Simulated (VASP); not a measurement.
# NaHF2 (C2/m) in VASP: single point with LDA

Aim: the single point of NaHF2 with LDA.

All numbers are computed with VASP 6.6.1; they aren't measurements. Logs are shortened: lines on timing, memory, paths and dates and some standing lists are left out, and cuts for length are marked.

## 1. The cell of the first run

The structure is monoclinic, space group C2/m (No. 12). Conventional cell: a = 5.794 Å, b = 3.347 Å, c = 4.914 Å, α = 90.00°, β = 113.03°, γ = 90.00°. Within 3.0 Å of Na (site symmetry 2/m) lie 6 F at 2.24 Å and 6 H at 2.97 to 2.98 Å. Within 1.5 Å of H (site symmetry 2/m) lie 2 F at 1.14 Å. Within 1.5 Å of F (site symmetry m) lie 1 H at 1.14 Å.

## 2. Single point, LDA

The input, INCAR:

```
SYSTEM = NaHF2
ALGO = Fast
EDIFF = 1E-6
ENCUT = 520
ISIF = 2
ISMEAR = 0
LASPH = .TRUE.
LCHARG = .TRUE.
LELF = .TRUE.
LREAL = .FALSE.
LVHAR = .TRUE.
LWAVE = .FALSE.
NBANDS = 19
NELM = 100
PREC = Accurate
SIGMA = 0.05
```

The input, KPOINTS:

```
k-points
0
G
  9 9 9
  0 0 0
```

The input, POSCAR:

```
NaHF2
1.0
    1.6687742952      0.9634523979      4.5200460948
   -1.6767521267      0.9644287082      4.5227894354
   -0.0031434062     -1.9343558533      4.5228009495
Na H F
1 1 2
Direct
   -0.0000032523     -0.0000006353     -0.0000006166
    0.5000018486      0.5000025359      0.5000025648
    0.4167728836      0.4159285570      0.4159251203
    0.5832285202      0.5840695424      0.5840729316
```

Potentials or basis: VASP PAW LDA potentials, release 64 (Na_pv, H, F).

The run is started by

```
> cat potpaw_LDA.64/Na_pv/POTCAR potpaw_LDA.64/H/POTCAR potpaw_LDA.64/F/POTCAR > POTCAR
> mpirun -np 1 vasp_std > vasp.out
```

OUTCAR:

```text
SYSTEM = NaHF2
   EDIFF = 1E-6
   ENCUT = 520
   ISIF = 2
   ISMEAR = 0
   LASPH = .TRUE.
   LREAL = .FALSE.
   NELM = 100
   PREC = Accurate

 ion  position               nearest neighbor table
   1  1.000  1.000  1.000-   4 2.24   3 2.24   4 2.24   4 2.24   3 2.24   3 2.24
   2  0.500  0.500  0.500-   4 1.14   3 1.14
   3  0.417  0.416  0.416-   2 1.14   1 2.24   1 2.24   1 2.24
   4  0.583  0.584  0.584-   2 1.14   1 2.24   1 2.24   1 2.24

  LATTYP: Found a base centered monoclinic cell.
 ALAT       =     5.7936526522
 B/A-ratio  =     0.5777400945
 C/A-ratio  =     0.8481075738
 COS(beta)  =    -0.3912855752

  Lattice vectors:

 A1 = (  -3.3455264219,   0.0009763103,   0.0027433406)
 A2 = (  -1.6719177014,  -2.8978082512,   0.0027548547)
 A3 = (   1.6687742952,   0.9634523979,   4.5200460948)

Analysis of symmetry for initial positions (statically):
=====================================================================
 Subroutine PRICEL returns:
 Original cell was already a primitive cell.

 Routine SETGRP: Setting up the symmetry group for a
 base centered monoclinic supercell.

 Subroutine GETGRP returns: Found  2 space group operations
 (whereof  2 operations were pure point group operations)
 out of a pool of  4 trial point group operations.

The static configuration has the point symmetry C_1h.

Analysis of symmetry for dynamics (positions and initial velocities):
=====================================================================
 Subroutine PRICEL returns:
 Original cell was already a primitive cell.

 Routine SETGRP: Setting up the symmetry group for a
 base centered monoclinic supercell.

 Subroutine GETGRP returns: Found  2 space group operations
 (whereof  2 operations were pure point group operations)
 out of a pool of  4 trial point group operations.

The dynamic configuration has the point symmetry C_1h.

 Subroutine INISYM returns: Found  2 space group operations
 (whereof  2 operations are pure point group operations),
 and found     1 'primitive' translations

----------------------------------------------------------------------------------------

                                     Primitive cell

  volume of cell :      43.8456

  direct lattice vectors                    reciprocal lattice vectors
     1.668774295  0.963452398  4.520046095     0.299017717  0.172637704  0.074043207
    -1.676752127  0.964428708  4.522789435    -0.298795979  0.172463072  0.073553030
    -0.003143406 -1.934355853  4.522800949    -0.000040366 -0.344995183  0.073550975

  length of vectors
     4.913640694  4.919069496  4.919092485     0.353125712  0.352750048  0.352748386

  position of ions in fractional coordinates (direct lattice)
     0.999996748  0.999999365  0.999999383
     0.500001849  0.500002536  0.500002565
     0.416772884  0.415928557  0.415925120
     0.583228520  0.584069542  0.584072932

  ion indices of the primitive-cell ions
   primitive index   ion index
                 1           1
                 2           2
                 3           3
                 4           4

----------------------------------------------------------------------------------------

 KPOINTS: k-points

Automatic generation of k-mesh.
 Grid dimensions read from file:
 generate k-points for:    9    9    9

 Generating k-lattice:

  Cartesian coordinates                     Fractional coordinates (reciprocal lattice)
     0.033224191  0.019181967  0.008227023     0.111111111  0.000000000  0.000000000
    -0.033199553  0.019162564  0.008172559     0.000000000  0.111111111  0.000000000
    -0.000004485 -0.038332798  0.008172331    -0.000000000  0.000000000  0.111111111

  Length of vectors
     0.039236190  0.039194450  0.039194265

  Shift w.r.t. Gamma in fractional coordinates (k-lattice)
     0.000000000  0.000000000  0.000000000

 Subroutine IBZKPT returns following result:
 ===========================================

 Found    205 irreducible k-points:

 Following reciprocal coordinates:
            Coordinates               Weight
  0.000000  0.000000  0.000000      1.000000
  0.111111  0.000000  0.000000      2.000000
  0.222222  0.000000 -0.000000      2.000000
  0.333333  0.000000  0.000000      2.000000
  0.444444  0.000000 -0.000000      2.000000
  0.000000  0.111111  0.000000      4.000000
[... 16 lines left out ...]
 -0.111111  0.222222  0.000000      4.000000
  0.000000  0.333333  0.000000      4.000000
 [... further k-points ...]
   k-points           NKPTS =    205   k-points in BZ     NKDIM =    205   number of bands    NBANDS=     19
   number of dos      NEDOS =    301   number of ions     NIONS =      4
   total plane-waves  NPLWV =  64000
   dimension x,y,z NGX =    40 NGY =   40 NGZ =   40
   dimension x,y,z NGXF=    80 NGYF=   80 NGZF=   80
   ions per type =               1   1   2
   NGX,Y,Z   is equivalent  to a cutoff of  13.53, 13.52, 13.52 a.u.
   NGXF,Y,Z  is equivalent  to a cutoff of  27.07, 27.04, 27.04 a.u.
 SYSTEM =  NaHF2
   PREC   = accura    normal or accurate (medium, high low for compatibility)
   ISTART =      0    job   : 0-new  1-cont  2-samecut
   ICHARG =      2    charge: 1-file 2-atom 10-const
   ISPIN  =      1    spin polarized calculation?
   LNONCOLLINEAR =      F non collinear calculations
   LSORBIT =      F    spin-orbit coupling
   LASPH  =      T    aspherical Exc in radial PAW
   ENCUT  =  520.0 eV  38.22 Ry    6.18 a.u.   9.14  9.15  9.15*2*pi/ulx,y,z
   NELM   =    100;   NELMIN=  2; NELMDL= -5     # of ELM steps
   EDIFF  = 0.1E-05   stopping-criterion for ELM
   LREAL  =      F    real-space projection
   EDIFFG = 0.1E-04   stopping-criterion for IOM
   NSW    =      0    number of steps for IOM
   IBRION =     -1    ionic relax: 0-MD 1-quasi-New 2-CG
   NFREE  =      0    steps in history (QN), initial steepest desc. (CG)
   ISIF   =      2    stress and relaxation
   ISYM   =      2    0-nonsym 1-usesym 2-fastsym
   POTIM  = 0.5000    time-step for ionic-motion
   TEBEG  =    0.0;   TEEND  =   0.0 temperature during run
   PSTRESS=    0.0 pullay stress
   NELECT =      22.0000    total number of electrons
   NUPDOWN=      -1.0000    fix difference up-down
   EMIN   =  10.00;   EMAX   =-10.00  energy-range for DOS
   EFERMI =   0.00;   METHOD = LEGACY
   ISMEAR =     0;   SIGMA  =   0.05  broadening in eV -4-tet -1-fermi 0-gaus
   EFERMI_NEDOS =   21; number of points for ismear=-14 and -15
   IALGO  =     68    algorithm
   IMIX   =      4    mixing-type and parameters
     AMIX     =   0.40;   BMIX     =  1.00
     AMIX_MAG =   1.60;   BMIX_MAG =  1.00
  volume/ion in A,a.u.               =      10.96        73.97
  Fermi-wavevector in a.u.,A,eV,Ry     =   1.300890  2.458325 23.025330  1.692314
  Thomas-Fermi vector in A             =   2.432059
   LORBIT       =      0    0 simple, 1 ext, 2 COOP (PROOUT), +10 PAW based schemes
   GGA     = CA    functional components
   LHFCALC =     F    Hartree Fock is set to
   AEXX    =    0.0000 exact exchange contribution
   IVDW    =     0    specifies the selected vdW correction
   LEPSILON=     F    determine dielectric tensor
   LRPA    =     F    only Hartree local field effects (RPA)
 non-spin polarized calculation
 RMM-DIIS sequential band-by-band and
 Gauss-broadening in eV      SIGMA  =   0.05
  energy-cutoff  :      520.00
  volume of cell :       43.85
 maximum number of plane-waves:      1199
 NGX is ok and might be reduce to    40
   NGX = 19   NGY = 19   NGZ = 19

 number of electron      21.9999995 magnetization

 Free energy of the ion-electron system (eV)
  ---------------------------------------------------
  ext. energy  EPLUGINS =         0.00000000
  ---------------------------------------------------
  free energy    TOTEN  =       -18.77710701 eV

  energy without entropy =      -18.77710701  energy(sigma->0) =      -18.77710701

 E-fermi :  -3.6649     XC(G=0):  -9.2373

 val. band max:       -3.9124379235   @ k =   0.4444   0.4444   0.4444
 cond. band min:       2.9581665895   @ k =   0.0000   0.0000   0.0000
 fundamental gap:      6.8706045130
 Fermi energy:        -3.6649450246

 k-point     1 :       0.0000    0.0000    0.0000
  band No.  band energies     occupation
      1     -24.1722      2.00000
      2     -23.0883      2.00000
      3     -21.9043      2.00000
      4     -21.9042      2.00000
      5     -21.5892      2.00000
      6      -9.0284      2.00000
[... 11 lines left out ...]
     18      17.9143      0.00000
     19      17.9189      0.00000

 k-point     2 :       0.1111    0.0000    0.0000
  band No.  band energies     occupation
      1     -24.1761      2.00000
      2     -23.0579      2.00000
      3     -21.9075      2.00000
      4     -21.8921      2.00000
      5     -21.6209      2.00000
      6      -8.9765      2.00000
[... 11 lines left out ...]
     18      16.8893      0.00000
     19      17.6325      0.00000

 k-point     3 :       0.2222    0.0000   -0.0000
  band No.  band energies     occupation
      1     -24.1849      2.00000
      2     -22.9738      2.00000
      3     -21.9158      2.00000
      4     -21.8647      2.00000
      5     -21.7045      2.00000
      6      -8.8413      2.00000
[... 11 lines left out ...]
     18      15.7664      0.00000
     19      17.1736      0.00000

 k-point     4 :       0.3333    0.0000    0.0000
  band No.  band energies     occupation
      1     -24.1947      2.00000
      2     -22.8612      2.00000
      3     -21.9253      2.00000
      4     -21.8732      2.00000
      5     -21.7773      2.00000
      6      -8.6809      2.00000
[... 407 lines left out ...]
     18      15.0542      0.00000
     19      16.7769      0.00000

 k-point    23 :      -0.1111    0.2222    0.0000
  band No.  band energies     occupation
      1     -24.1824      2.00000
      2     -22.9315      2.00000
      3     -21.9313      2.00000
      4     -21.8491      2.00000
      5     -21.7380      2.00000
      6      -8.7643      2.00000
[... 11 lines left out ...]
     18      15.9360      0.00000
     19      16.2265      0.00000

 k-point    24 :       0.0000    0.3333    0.0000
  band No.  band energies     occupation
      1     -24.1952      2.00000
      2     -22.8611      2.00000
      3     -21.9253      2.00000
      4     -21.8732      2.00000
      5     -21.7769      2.00000
      6      -8.6804      2.00000
[... 11 lines left out ...]
     18      15.8890      0.00000
     19      16.8914      0.00000

 [... further k-points ...]

------------------------ aborting loop because EDIFF is reached ----------------------------------------

  FORCE on cell =-STRESS in cart. coord.  units (eV):
  Direction    XX          YY          ZZ          XY          YZ          ZX
  --------------------------------------------------------------------------------------
  -------------------------------------------------------------------------------------
  Total       -0.0409285     -0.0425073      0.2252683      0.0013671      0.0008944      0.0015504
  in kB       -1.4955821     -1.5532754      8.2316107      0.0499550      0.0326839      0.0566555
  external PRESSURE =       1.7275844 kB  Pullay stress =       0.0000000 kB

 VOLUME and BASIS-vectors are now :
 -----------------------------------------------------------------------------
  energy-cutoff  :      520.00
  volume of cell :       43.85
      direct lattice vectors                 reciprocal lattice vectors
     1.668774295  0.963452398  4.520046095     0.299017717  0.172637704  0.074043207
    -1.676752127  0.964428708  4.522789435    -0.298795979  0.172463072  0.073553030
    -0.003143406 -1.934355853  4.522800949    -0.000040366 -0.344995183  0.073550975

 POSITION                                       TOTAL-FORCE (eV/Angst)
 -----------------------------------------------------------------------------------
     -0.01113     -0.00648     13.56562         0.000025      0.000014      0.000163
     -0.00556     -0.00324      6.78285         0.000018      0.000010     -0.000510
     -0.00322     -0.00187      5.64614         0.000271      0.000157     -0.097772
     -0.00790     -0.00460      7.91949        -0.000314     -0.000181      0.098119
 -----------------------------------------------------------------------------------
    total drift:                                0.000066     -0.000119     -0.000006

  FREE ENERGIE OF THE ION-ELECTRON SYSTEM (eV)
  ---------------------------------------------------
  free  energy   TOTEN  =       -18.7771070096 eV

  energy  without entropy=      -18.7771070096  energy(sigma->0) =      -18.77710701
```

Run time: 4.2 min. Hardware: 1 thread of AMD EPYC 9R45 (Zen 5), shared host; peak memory 0.26 GiB.

Results:

* Free energy: -18.7771 eV
* Pressure: 0.2 GPa
* Largest force: 0.098 eV/Å
* Band gap on the k mesh: 6.87 eV (least direct gap 7.07 eV)

Forces in eV/Å, atoms in the order of the input:
```
Na   0.000  0.000  0.000
H    0.000  0.000 -0.001
F    0.000  0.000 -0.098
F    0.000  0.000  0.098
```

Stress tensor (GPa, compression positive):
```
-0.15  0.00  0.01
 0.00 -0.16  0.00
 0.01  0.00  0.82
```

Caveat: an odd mesh through Γ misses points on the zone boundary, where band edges can lie.
